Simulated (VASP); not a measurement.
# SiO2 (Imma) in VASP: a series of runs, part 3 of 3

VASP 6.6.1.

## (4) Single point, PBE

This run uses another cell than the first one, of 19.04 Å³/atom.

File INCAR:

```
SYSTEM = SiO2
ALGO     = Normal         ! electronic algorithm
EDIFF    = 1E-7           ! SCF threshold, eV
ENCUT    = 520            ! plane-wave cutoff, eV
GGA      = PE             ! functional
ISIF     = 2              ! what is computed and relaxed
ISMEAR   = -1             ! smearing method
LASPH    = .TRUE.         ! aspherical terms in the spheres
LCHARG   = .FALSE.        ! write CHGCAR
LREAL    = .FALSE.        ! projectors in reciprocal space
LWAVE    = .FALSE.        ! write WAVECAR
NBANDS   = 44             ! bands
NELM     = 80             ! most SCF steps
PREC     = Accurate       ! precision mode
SIGMA    = 0.05           ! smearing width, eV
```

File KPOINTS:

```
k-points
0
G
  5 5 5
  0 0 0
```

File POSCAR:

```
SiO2
1.0
   -2.6435103561      4.8386198347      4.4659669337
    2.6435103561     -4.8386198347      4.4659669337
    2.6435103561      4.8386198347     -4.4659669337
Si O
4 8
Direct
    0.2596117350      0.8455716858      0.4140400492
    0.0684683634      0.1544283142      0.9140400492
    0.7403882650      0.1544283142      0.5859599508
    0.9315316366      0.8455716858      0.0859599508
    0.5000000000      0.0000000000      0.5000000000
    0.0000000000      0.0000000000      0.0000000000
    0.7948013313      0.0000000000      0.2948013313
    0.2051986687      0.5000000000      0.2051986687
    0.2051986687      0.0000000000      0.7051986687
    0.7948013313      0.5000000000      0.7948013313
    0.8651527223      0.1151527223      0.7500000000
    0.1348472777      0.8848472777      0.2500000000
```

Potentials or basis: VASP PAW PBE potentials, release 64 (Si, O).

The run is started by

```
$ cat potpaw_PBE.64/Si/POTCAR potpaw_PBE.64/O/POTCAR > POTCAR
$ mpirun -np 1 vasp_std > vasp.out
```

OUTCAR:

```text
SYSTEM = SiO2
   EDIFF = 1E-7
   ENCUT = 520
   GGA = PE
   ISIF = 2
   ISMEAR = -1
   LASPH = .TRUE.
   LREAL = .FALSE.
   NELM = 80
   PREC = Accurate

 ion  position               nearest neighbor table
   1  0.260  0.846  0.414-   5 1.61   8 1.62   9 1.62  12 1.63   2 3.15   2 3.15
   2  0.068  0.154  0.914-   6 1.61   9 1.62   8 1.62  11 1.63   1 3.15   1 3.15
   3  0.740  0.154  0.586-   5 1.61   7 1.62  10 1.62  11 1.63   4 3.15   4 3.15
   4  0.932  0.846  0.086-   6 1.61   7 1.62  10 1.62  12 1.63   3 3.15   3 3.15
   5  0.500  0.000  0.500-   1 1.61   3 1.61
   6  0.000  0.000  0.000-   2 1.61   4 1.61
   7  0.795  0.000  0.295-   4 1.62   3 1.62
   8  0.205  0.500  0.205-   2 1.62   1 1.62
   9  0.205  0.000  0.705-   2 1.62   1 1.62
  10  0.795  0.500  0.795-   4 1.62   3 1.62
  11  0.865  0.115  0.750-   3 1.63   2 1.63
  12  0.135  0.885  0.250-   1 1.63   4 1.63

  LATTYP: Found a body centered orthorhombic cell.
 ALAT       =     5.2870207122
 B/A-ratio  =     1.6894077693
 C/A-ratio  =     1.8303767275

  Lattice vectors:

 A1 = (   2.6435103561,  -4.8386198347,  -4.4659669337)
 A2 = (  -2.6435103561,  -4.8386198347,   4.4659669337)
 A3 = (  -2.6435103561,   4.8386198347,  -4.4659669337)

Analysis of symmetry for initial positions (statically):
=====================================================================
 Subroutine PRICEL returns:
 Original cell was already a primitive cell.

 Routine SETGRP: Setting up the symmetry group for a
 body centered orthorhombic supercell.

 Subroutine GETGRP returns: Found  8 space group operations
 (whereof  4 operations were pure point group operations)
 out of a pool of  8 trial point group operations.

The static configuration has the point symmetry C_2h.
 The point group associated with its full space group is D_2h.

Analysis of symmetry for dynamics (positions and initial velocities):
[... 162 lines left out ...]
   LRPA    =     F    only Hartree local field effects (RPA)
 non-spin polarized calculation
  energy-cutoff  :      520.00
  volume of cell :      228.50
 maximum number of plane-waves:      6174
 NGX is ok and might be reduce to    54

 number of electron      63.9999993 magnetization

 Free energy of the ion-electron system (eV)
  ---------------------------------------------------
  ext. energy  EPLUGINS =         0.00000000
  ---------------------------------------------------
  free energy    TOTEN  =       -94.86964720 eV

  energy without entropy =      -94.86964720  energy(sigma->0) =      -94.86964720

 E-fermi :  -0.5598     XC(G=0):  -6.9185

 val. band max:       -1.6305009579   @ k =   0.0000   0.0000   0.0000
 cond. band min:       3.7534802797   @ k =   0.0000   0.0000   0.0000
 fundamental gap:      5.3839812376
 Fermi energy:        -0.5597718630

 k-point     1 :       0.0000    0.0000    0.0000
  band No.  band energies     occupation
      1     -21.0307      2.00000
      2     -20.1468      2.00000
      3     -19.6688      2.00000
      4     -19.6441      2.00000
      5     -19.0925      2.00000
      6     -19.0484      2.00000
[... 1117 lines left out ...]
     43       8.8945      0.00000
     44       9.3861      0.00000

 [... further k-points ...]

------------------------ aborting loop because EDIFF is reached ----------------------------------------

  FORCE on cell =-STRESS in cart. coord.  units (eV):
  Direction    XX          YY          ZZ          XY          YZ          ZX
  --------------------------------------------------------------------------------------
  -------------------------------------------------------------------------------------
  Total        0.1051450      0.0633475      0.0248892      0.0000000     -0.0000000      0.0000000
  in kB        0.7372607      0.4441835      0.1745195      0.0000000     -0.0000000      0.0000000
  external PRESSURE =       0.4519879 kB  Pullay stress =       0.0000000 kB

 VOLUME and BASIS-vectors are now :
 -----------------------------------------------------------------------------
  energy-cutoff  :      520.00
  volume of cell :      228.50
      direct lattice vectors                 reciprocal lattice vectors
    -2.643510356  4.838619835  4.465966934     0.000000000  0.103335252  0.111957837
     2.643510356 -4.838619835  4.465966934     0.189142440  0.000000000  0.111957837
     2.643510356  4.838619835 -4.465966934     0.189142440  0.103335252  0.000000000

 POSITION                                       TOTAL-FORCE (eV/Angst)
 -----------------------------------------------------------------------------------
      2.64351     -0.83186      3.08662         0.000000      0.044217      0.031789
      2.64351      4.00676     -3.08662         0.000000      0.044217     -0.031789
      0.00000      5.67047      1.37934        -0.000000     -0.044217     -0.031789
      0.00000      0.83186      7.55259        -0.000000     -0.044217      0.031789
      0.00000      4.83862      0.00000        -0.000000      0.000000      0.000000
      0.00000      0.00000      0.00000        -0.000000      0.000000      0.000000
     -1.32176      5.27217      2.23298         0.000000      0.014907      0.000000
      1.32176     -0.43355      2.23298        -0.000000     -0.014907      0.000000
      1.32176      4.40507     -2.23298        -0.000000     -0.014907      0.000000
      1.32176      5.27217      2.23298         0.000000      0.014907      0.000000
      0.00000      7.25793      1.02854        -0.000000      0.000000      0.015552
      2.64351     -2.41931      3.43743         0.000000      0.000000     -0.015552
 -----------------------------------------------------------------------------------
    total drift:                               -0.000000      0.000000     -0.000000

  FREE ENERGIE OF THE ION-ELECTRON SYSTEM (eV)
  ---------------------------------------------------
  free  energy   TOTEN  =       -94.8696472028 eV

  energy  without entropy=      -94.8696472027  energy(sigma->0) =      -94.86964720
```

OSZICAR:

```text
N       E                     dE             d eps       ncg     rms          rms(c)
DAV:   1     0.462243217999E+03    0.46224E+03   -0.30538E+04  2376   0.127E+03
DAV:   2    -0.621885369509E+02   -0.52443E+03   -0.50337E+03  3120   0.306E+02
DAV:   3    -0.107468166035E+03   -0.45280E+02   -0.45027E+02  2888   0.963E+01
DAV:   4    -0.108195193620E+03   -0.72703E+00   -0.72529E+00  2976   0.134E+01
DAV:   5    -0.108210775571E+03   -0.15582E-01   -0.15571E-01  2916   0.189E+00    0.292E+01
DAV:   6    -0.949415592118E+02    0.13269E+02   -0.52229E+01  2772   0.327E+01    0.136E+01
DAV:   7    -0.949164283077E+02    0.25131E-01   -0.15927E+00  2928   0.501E+00    0.500E+00
DAV:   8    -0.948714441343E+02    0.44984E-01   -0.80242E-02  2940   0.170E+00    0.195E+00
DAV:   9    -0.948652047276E+02    0.62394E-02   -0.49886E-02  2984   0.122E+00    0.417E-01
DAV:  10    -0.948699171584E+02   -0.47124E-02   -0.61252E-03  2580   0.386E-01    0.146E-01
DAV:  11    -0.948697862357E+02    0.13092E-03   -0.28211E-03  2592   0.290E-01    0.594E-02
DAV:  12    -0.948697094724E+02    0.76763E-04   -0.26104E-04  2732   0.868E-02    0.468E-02
DAV:  13    -0.948696626527E+02    0.46820E-04   -0.31705E-05  2600   0.349E-02    0.203E-02
DAV:  14    -0.948696480323E+02    0.14620E-04   -0.15054E-05  2592   0.218E-02    0.677E-03
DAV:  15    -0.948696475695E+02    0.46278E-06   -0.24221E-06  3084   0.105E-02    0.584E-03
DAV:  16    -0.948696472582E+02    0.31128E-06   -0.15105E-06  2736   0.620E-03    0.123E-03
DAV:  17    -0.948696472028E+02    0.55464E-07   -0.77531E-08  1960   0.148E-03
   1 F= -.94869647E+02 E0= -.94869647E+02  d E =-.882215E-10
```

It took 5 min on 1 thread of Intel Xeon 6975P-C (Granite Rapids), shared host; peak memory 0.48 GiB.

Results:

| Quantity | Value |
| --- | --- |
| Free energy | -94.8696 eV |
| Pressure | 0.0 GPa |
| Largest force | 0.054 eV/Å |
| Band gap on the k mesh | 5.38 eV |

Forces on the atoms (eV/Å):
```
Si   0.000  0.044  0.032
Si   0.000  0.044 -0.032
Si   0.000 -0.044 -0.032
Si   0.000 -0.044  0.032
O    0.000  0.000  0.000
O    0.000  0.000  0.000
O    0.000  0.015  0.000
O    0.000 -0.015  0.000
O    0.000 -0.015  0.000
O    0.000  0.015  0.000
O    0.000  0.000  0.016
O    0.000  0.000 -0.016
```

A k mesh can miss the band edges.

## (5) Single point, PBE

This run uses another cell than the first one, of 18.18 Å³/atom.

File INCAR:

```
PREC = Accurate
ENCUT = 520
EDIFF = 1E-6
ISMEAR = -1
SIGMA = 0.05
LREAL = F
LASPH = T
NELM = 100
ALGO = Normal
ISIF = 2
LWAVE = F
LCHARG = F
GGA = PE
NBANDS = 44
```

File KPOINTS:

```
Automatic mesh
0
Gamma
  6 6 6
```

File POSCAR:

```
SiO2
1.0
   -2.6057296445      4.7446937907      4.4118639293
    2.6057296445     -4.7446937907      4.4118639293
    2.6057296445      4.7446937907     -4.4118639293
Si O
4 8
Direct
    0.2603409800      0.8449448900      0.4153960900
    0.0704512000      0.1550551100      0.9153960900
    0.7396590200      0.1550551100      0.5846039100
    0.9295488000      0.8449448900      0.0846039100
    0.5000000000      0.0000000000      0.5000000000
    0.0000000000      0.0000000000      0.0000000000
    0.7931754100      0.0000000000      0.2931754100
    0.2068245900      0.5000000000      0.2068245900
    0.2068245900      0.0000000000      0.7068245900
    0.7931754100      0.5000000000      0.7931754100
    0.8693111300      0.1193111300      0.7500000000
    0.1306888700      0.8806888700      0.2500000000
```

The run is started by

```
$ cat potpaw_PBE.64/Si/POTCAR potpaw_PBE.64/O/POTCAR > POTCAR
$ mpirun -np 1 vasp_std > vasp.out
```

It took 7.1 min on 1 thread of AMD EPYC 9R45 (Zen 5), shared host; peak memory 0.53 GiB.

It converged, with:

```
Free energy            : -94.6582 eV
Pressure               : 6.5 GPa
Largest force          : 0.471 eV/Å
Band gap on the k mesh : 5.54 eV
```

Forces on the atoms (eV/Å):
```
Si   0.000 -0.016 -0.012
Si   0.000 -0.016  0.012
Si   0.000  0.016  0.012
Si   0.000  0.016 -0.012
O    0.000  0.000  0.000
O    0.000  0.000  0.000
O    0.000 -0.471  0.000
O    0.000  0.471  0.000
O    0.000  0.471  0.000
O    0.000 -0.471  0.000
O    0.000  0.000 -0.379
O    0.000  0.000  0.379
```

Stress tensor (GPa, compression positive):
```
6.55 0.00 0.00
0.00 6.35 0.00
0.00 0.00 6.57
```

Levels at points of the mesh, in eV from the valence-band top:
```tsv
k point	band 30	band 31	band 32	band 33	band 34	band 35
(0.00, 0.00, 0.00)	-0.73	-0.44	0.00	5.54	8.53	9.00
(0.50, 0.00, 0.00)	-0.54	-0.31	-0.15	6.60	6.94	8.79
(0.00, 0.50, 0.00)	-0.86	-0.75	-0.20	7.81	7.84	8.45
(0.50, 0.50, 0.00)	-0.99	-0.40	-0.40	7.74	7.74	9.10
(0.50, 0.50, 0.50)	-0.24	-0.21	-0.02	7.55	7.66	7.82
```

Caveat: the cell stands under pressure. A k mesh can miss the band edges.

## (6) Single point, PBE

This run uses another cell than the first one, of 18.55 Å³/atom.

File INCAR:

```
SYSTEM = SiO2
ALGO = Normal
EDIFF = 1E-7
ENCUT = 520
GGA = PE
ISIF = 2
ISMEAR = -1
LASPH = .True.
LCHARG = .False.
LREAL = .False.
LWAVE = .False.
NBANDS = 44
NELM = 100
PREC = Accurate
SIGMA = 0.05
```

File KPOINTS:

```
k-points
0
Gamma
  6 6 6
  0 0 0
```

Edit POSCAR of step 5 so:

```diff
@@ -2,5 +2,5 @@
 1.0
-   -2.6057296445      4.7446937907      4.4118639293
-    2.6057296445     -4.7446937907      4.4118639293
-    2.6057296445      4.7446937907     -4.4118639293
+   -2.6233364600      4.7767535050      4.4416747250
+    2.6233364600     -4.7767535050      4.4416747250
+    2.6233364600      4.7767535050     -4.4416747250
 Si O
```

Potentials or basis: VASP PAW PBE potentials, release 64 (Si, O).

The run is started by

```
$ cat potpaw_PBE.64/Si/POTCAR potpaw_PBE.64/O/POTCAR > POTCAR
$ mpirun -np 1 vasp_std > vasp.out
```

Wall time 7.8 min (1 thread of AMD EPYC 9R45 (Zen 5), shared host); peak memory 0.55 GiB.

Results (log left out):

| Property | Result |
| --- | --- |
| Free energy | -94.8008 eV |
| Pressure | 3.5 GPa |
| Largest force | 0.292 eV/Å |
| Band gap on the k mesh | 5.49 eV |

Forces on the atoms (eV/Å):
```
Si   0.000 -0.046 -0.016
Si   0.000 -0.046  0.016
Si   0.000  0.046  0.016
Si   0.000  0.046 -0.016
O    0.000  0.000  0.000
O    0.000  0.000  0.000
O    0.000 -0.292  0.000
O    0.000  0.292  0.000
O    0.000  0.292  0.000
O    0.000 -0.292  0.000
O    0.000  0.000 -0.241
O    0.000  0.000  0.241
```

Stress tensor (GPa, compression positive):
```
3.55 0.00 0.00
0.00 3.42 0.00
0.00 0.00 3.52
```

Levels at points of the mesh, in eV from the valence-band top:
| k point | band 30 | band 31 | band 32 | band 33 | band 34 | band 35 |
| --- | --- | --- | --- | --- | --- | --- |
| (0.00, 0.00, 0.00) | -0.71 | -0.42 | 0.00 | 5.49 | 8.51 | 8.70 |
| (0.50, 0.00, 0.00) | -0.53 | -0.30 | -0.14 | 6.52 | 6.91 | 8.63 |
| (0.00, 0.50, 0.00) | -0.84 | -0.73 | -0.20 | 7.67 | 7.81 | 8.43 |
| (0.50, 0.50, 0.00) | -0.96 | -0.39 | -0.39 | 7.68 | 7.68 | 9.00 |
| (0.50, 0.50, 0.50) | -0.23 | -0.21 | -0.02 | 7.49 | 7.51 | 7.76 |

Caveat: the cell stands under pressure. A k mesh can miss the band edges.

## (7) Summary

| level | potentials or basis | cell | k mesh | gap on the mesh (eV) | pressure (GPa) | largest force (eV/Å) |
| --- | --- | --- | --- | --- | --- | --- |
| LDA | VASP PAW LDA potentials, release 64 (Si, O) | a = 6.993 Å, angles 136.1, 95.0, 101.1°, 12 atoms, atomic positions A | 5 × 5 × 5 | 5.42 | 0.3 | 0.06 |
| PBEsol | VASP PAW PBE potentials, release 64 (Si, O) | a = 7.055 Å, angles 136.2, 94.4, 101.7°, 12 atoms, atomic positions B | 5 × 5 × 5 | 5.50 | 0.4 | 0.05 |
| PBE | VASP PAW PBE potentials, release 64 (Si, O) | a = 7.095 Å, angles 136.3, 94.0, 102.0°, 12 atoms, atomic positions C | 5 × 5 × 5 | 5.38 | 0.0 | 0.05 |
| PBE | VASP PAW PBE potentials, release 64 (Si, O) | a = 6.983 Å, angles 136.2, 94.4, 101.6°, 12 atoms, atomic positions D | 6 × 6 × 6 | 5.54 | 6.5 | 0.47 |
| PBE | VASP PAW PBE potentials, release 64 (Si, O) | a = 7.030 Å, angles 136.2, 94.4, 101.6°, 12 atoms, atomic positions D | 6 × 6 × 6 | 5.49 | 3.5 | 0.29 |

Alike in all rows: task single point; no spin polarisation; cutoff (eV) 520; smearing fermi-dirac 0.05 eV.

Caveats: the cell stands under pressure (at least some runs); the PAW data sets were made with another functional, which shifts forces and pressure a little (at least some runs).

Absolute energies hang on the potentials; compare differences alone.
